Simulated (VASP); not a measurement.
# TiB2 in VASP: further runs

TiB2 is run at these levels: PBE; tasks: single point.

Program: VASP 6.6.1. These are calculated values, not measurements. Logs are shortened: lines on timing, memory, paths and dates and some standing lists are left out, and cuts for length are marked.

### Step 1. The cell of the first run

Symmetry: P6/mmm, No. 191, hexagonal system. The conventional cell has a = 3.029 Å, b = 3.029 Å, c = 3.228 Å, α = 90.00°, β = 90.00°, γ = 120.00°. Within 3.1 Å of Ti (site symmetry 6/mmm) lie 12 B at 2.38 Å and 6 Ti at 3.03 Å. B (site symmetry -6m2) has 3 B at 1.75 Å and 6 Ti at 2.38 Å within 2.4 Å.

### Step 2. Single point, PBE

The input, INCAR:

```
PREC = Accurate ; ENCUT = 500
EDIFF = 1E-6 ; ISMEAR = -1
SIGMA = 0.1 ; LREAL = False
LASPH = True ; NELM = 120
ALGO = Normal ; ISIF = 2
LWAVE = False ; LCHARG = True
GGA = PE ; LELF = True
LVHAR = True ; NBANDS = 16
GGA_COMPAT = False
```

The input, KPOINTS:

```
regular mesh
0
Gamma
  10 10 8
```

The input, POSCAR:

```
TiB2
1.0
    3.0292000000      0.0000000000      0.0000000000
   -1.5146000000      2.6233600000      0.0000000000
    0.0000000000      0.0000000000      3.2284000000
Ti B
1 2
Direct
    0.0000000000      0.0000000000      0.0000000000
    0.3333333333      0.6666666667      0.5000000000
    0.6666666667      0.3333333333      0.5000000000
```

Potentials or basis: VASP PAW PBE potentials, release 64 (Ti_sv, B).

Started as:

```bash
$ cat potpaw_PBE.64/Ti_sv/POTCAR potpaw_PBE.64/B/POTCAR > POTCAR
$ mpirun -np 1 vasp_std > vasp.out
```

OUTCAR:

```text
PREC = Accurate
   ENCUT = 500
   EDIFF = 1E-6
   ISMEAR = -1
   LREAL = False
   LASPH = True
   NELM = 120
   ISIF = 2
   GGA = PE

 ion  position               nearest neighbor table
   1  0.000  0.000  0.000-   2 2.38   2 2.38   3 2.38   3 2.38   2 2.38   3 2.38   2 2.38   3 2.38
                             3 2.38   3 2.38   2 2.38   2 2.38
   2  0.333  0.667  0.500-   3 1.75   3 1.75   3 1.75   1 2.38   1 2.38   1 2.38   1 2.38   1 2.38
                             1 2.38
   3  0.667  0.333  0.500-   2 1.75   2 1.75   2 1.75   1 2.38   1 2.38   1 2.38   1 2.38   1 2.38
                             1 2.38

  LATTYP: Found a hexagonal cell.
 ALAT       =     3.0292000000
 C/A-ratio  =     1.0657599366

  Lattice vectors:

 A1 = (   3.0292000000,   0.0000000000,   0.0000000000)
 A2 = (  -1.5146000000,   2.6233600000,   0.0000000000)
 A3 = (   0.0000000000,   0.0000000000,   3.2284000000)

Analysis of symmetry for initial positions (statically):
=====================================================================
 Subroutine PRICEL returns:
 Original cell was already a primitive cell.

 Routine SETGRP: Setting up the symmetry group for a
 hexagonal supercell.

 Subroutine GETGRP returns: Found 24 space group operations
 (whereof 24 operations were pure point group operations)
 out of a pool of 24 trial point group operations.

The static configuration has the point symmetry D_6h.

Analysis of symmetry for dynamics (positions and initial velocities):
=====================================================================
 Subroutine PRICEL returns:
 Original cell was already a primitive cell.

 Routine SETGRP: Setting up the symmetry group for a
 hexagonal supercell.

 Subroutine GETGRP returns: Found 24 space group operations
 (whereof 24 operations were pure point group operations)
 out of a pool of 24 trial point group operations.

The dynamic configuration has the point symmetry D_6h.

 Subroutine INISYM returns: Found 24 space group operations
 (whereof 24 operations are pure point group operations),
 and found     1 'primitive' translations

----------------------------------------------------------------------------------------

                                     Primitive cell

  volume of cell :      25.6551

[... 88 lines left out ...]
   ENCUT  =  500.0 eV  36.75 Ry    6.06 a.u.   5.52  5.52  5.89*2*pi/ulx,y,z
   NELM   =    120;   NELMIN=  2; NELMDL= -5     # of ELM steps
   EDIFF  = 0.1E-05   stopping-criterion for ELM
   LREAL  =      F    real-space projection
   EDIFFG = 0.1E-04   stopping-criterion for IOM
   NSW    =      0    number of steps for IOM
   IBRION =     -1    ionic relax: 0-MD 1-quasi-New 2-CG
   NFREE  =      0    steps in history (QN), initial steepest desc. (CG)
   ISIF   =      2    stress and relaxation
   ISYM   =      2    0-nonsym 1-usesym 2-fastsym
   POTIM  = 0.5000    time-step for ionic-motion
   TEBEG  =    0.0;   TEEND  =   0.0 temperature during run
   PSTRESS=    0.0 pullay stress
   NELECT =      18.0000    total number of electrons
   NUPDOWN=      -1.0000    fix difference up-down
   EMIN   =  10.00;   EMAX   =-10.00  energy-range for DOS
   EFERMI =   0.00;   METHOD = LEGACY
   ISMEAR =    -1;   SIGMA  =   0.10  broadening in eV -4-tet -1-fermi 0-gaus
   EFERMI_NEDOS =   21; number of points for ismear=-14 and -15
   IALGO  =     38    algorithm
   IMIX   =      4    mixing-type and parameters
     AMIX     =   0.40;   BMIX     =  1.00
     AMIX_MAG =   1.60;   BMIX_MAG =  1.00
  volume/ion in A,a.u.               =       8.55        57.71
  Fermi-wavevector in a.u.,A,eV,Ry     =   1.454704  2.748992 28.792152  2.116163
  Thomas-Fermi vector in A             =   2.571824
   LORBIT       =      0    0 simple, 1 ext, 2 COOP (PROOUT), +10 PAW based schemes
   GGA     = PE    functional components
   LHFCALC =     F    Hartree Fock is set to
   AEXX    =    0.0000 exact exchange contribution
   IVDW    =     0    specifies the selected vdW correction
   LEPSILON=     F    determine dielectric tensor
   LRPA    =     F    only Hartree local field effects (RPA)
 non-spin polarized calculation
  energy-cutoff  :      500.00
  volume of cell :       25.66
 maximum number of plane-waves:       672
 NGX is ok and might be reduce to    24

 number of electron      18.0000003 magnetization

 Free energy of the ion-electron system (eV)
  ---------------------------------------------------
  ext. energy  EPLUGINS =         0.00000000
  ---------------------------------------------------
  free energy    TOTEN  =       -24.43149904 eV

  energy without entropy =      -24.41454511  energy(sigma->0) =      -24.42302207

 E-fermi :   9.9499     XC(G=0): -12.7683

 val. band max:        9.9469795119   @ k =   0.1000   0.0000   0.3750
 cond. band min:       9.9577939686   @ k =   0.4000   0.2000   0.0000
 fundamental gap:      0.0108144567
 Fermi energy:         9.9498633993

 k-point     1 :       0.0000    0.0000    0.0000
  band No.  band energies     occupation
      1     -46.9585      2.00000
      2     -23.3070      2.00000
      3     -22.9968      2.00000
      4     -22.9968      2.00000
      5      -3.5072      2.00000
      6       7.3987      2.00000
[... 433 lines left out ...]
      3     -23.2637      2.00000
      4     -23.1088      2.00000
      5       0.1676      2.00000
      6       1.6136      2.00000
[... 8 lines left out ...]
     15      18.5868      0.00000
     16      19.5151      0.00000

 [... further k-points ...]

------------------------ aborting loop because EDIFF is reached ----------------------------------------

  FORCE on cell =-STRESS in cart. coord.  units (eV):
  Direction    XX          YY          ZZ          XY          YZ          ZX
  --------------------------------------------------------------------------------------
  -------------------------------------------------------------------------------------
  Total        0.1335420      0.1335416      0.0074235      0.0000000      0.0000000      0.0000000
  in kB        8.3397961      8.3397697      0.4636003      0.0000000      0.0000000      0.0000000
  external PRESSURE =       5.7143887 kB  Pullay stress =       0.0000000 kB

 VOLUME and BASIS-vectors are now :
 -----------------------------------------------------------------------------
  energy-cutoff  :      500.00
  volume of cell :       25.66
      direct lattice vectors                 reciprocal lattice vectors
     3.029200000  0.000000000  0.000000000     0.330120164  0.190595267  0.000000000
    -1.514600000  2.623360000  0.000000000     0.000000000  0.381190534  0.000000000
     0.000000000  0.000000000  3.228400000     0.000000000  0.000000000  0.309750960

 POSITION                                       TOTAL-FORCE (eV/Angst)
 -----------------------------------------------------------------------------------
      0.00000      0.00000      0.00000        -0.000000     -0.000000      0.000000
     -0.00000      1.74891      1.61420         0.000000     -0.000000      0.000000
      1.51460      0.87445      1.61420         0.000000      0.000000     -0.000000
 -----------------------------------------------------------------------------------
    total drift:                               -0.000000      0.000000      0.000000

  FREE ENERGIE OF THE ION-ELECTRON SYSTEM (eV)
  ---------------------------------------------------
  free  energy   TOTEN  =       -24.4314990351 eV

  energy  without entropy=      -24.4145451063  energy(sigma->0) =      -24.42302207
```

stdout:

```text
POSCAR found type information on POSCAR TiB
 POSCAR found :  2 types and       3 ions
 scaLAPACK will be used
 LDA part: xc-table for (Slater+PW92), standard interpolation
 POSCAR, INCAR and KPOINTS ok, starting setup
 FFT: planning ... GRIDC
 FFT: planning ... GRID_SOFT
 FFT: planning ... GRID
 WAVECAR not read
 entering main loop
```

Wall time 22 s (1 thread of Intel Xeon (Emerald Rapids), shared host); peak memory 0.15 GiB.

What came out:

* Free energy: -24.4315 eV
* Pressure: 0.6 GPa
* Band gap on the k mesh: zero (bands 9 and 10 overlap by 0.56 eV)

### Step 3. Single point, PBE

The input, INCAR:

```
PREC = Accurate ; ENCUT = 500
EDIFF = 1E-6 ; ISMEAR = -1
SIGMA = 0.1 ; LREAL = False
LASPH = True ; NELM = 120
ALGO = Normal ; ISIF = 2
LWAVE = False ; LCHARG = False
GGA = PE ; NBANDS = 16
GGA_COMPAT = False
```

KPOINTS is that of step 2.

The input, POSCAR:

```
TiB2
1.0
    3.0291975047     -0.0007684167      0.0000000000
   -1.5152642208      2.6260528019      0.0000000000
    0.0000000000      0.0000000000      3.2261840494
Ti B
1 2
Direct
    0.0000000000      0.0000000000      0.0000000000
    0.3333950852      0.6667284040      0.5000000000
    0.6666049148      0.3332715960      0.5000000000
```

Potentials or basis: VASP PAW PBE potentials, release 64 (Ti_sv, B).

Started as:

```bash
$ cat potpaw_PBE.64/Ti_sv/POTCAR potpaw_PBE.64/B/POTCAR > POTCAR
$ mpirun -np 1 vasp_std > vasp.out
```

Wall time 99 s (1 thread of Intel Xeon 8481C, shared host); peak memory 0.22 GiB.

Results (log left out):

```
Free energy            : -24.4316 eV
Pressure               : 0.5 GPa
Band gap on the k mesh : zero (bands 9 and 10 overlap by 0.58 eV)
```

Forces in eV/Å, atoms in the order of the input:
```
Ti   0.000  0.000  0.000
B   -0.001 -0.002  0.000
B    0.001  0.002  0.000
```

Stress tensor (GPa, compression positive):
```
0.83 0.14 0.00
0.14 0.33 0.00
0.00 0.00 0.26
```

Levels at points of the mesh, in eV from the Fermi level:
| k point | band 7 | band 8 | band 9 | band 10 | band 11 | band 12 |
| --- | --- | --- | --- | --- | --- | --- |
| (0.00, 0.00, 0.00) | -2.55 | -2.26 | -2.06 | 1.94 | 1.94 | 3.70 |
| (0.50, 0.00, 0.00) | -3.23 | -3.16 | -2.22 | 1.38 | 2.79 | 3.26 |
| (0.00, 0.50, 0.00) | -3.21 | -3.16 | -2.21 | 1.39 | 2.78 | 3.26 |
| (0.50, 0.50, 0.00) | -3.22 | -3.16 | -2.21 | 1.39 | 2.78 | 3.26 |
| (0.00, 0.00, 0.50) | -0.51 | -0.50 | -0.14 | -0.13 | 0.48 | 0.49 |
| (0.50, 0.00, 0.50) | -4.60 | -3.77 | -3.09 | 2.54 | 2.96 | 4.52 |
| (0.00, 0.50, 0.50) | -4.58 | -3.77 | -3.10 | 2.53 | 2.96 | 4.51 |
| (0.50, 0.50, 0.50) | -4.59 | -3.77 | -3.10 | 2.53 | 2.96 | 4.51 |
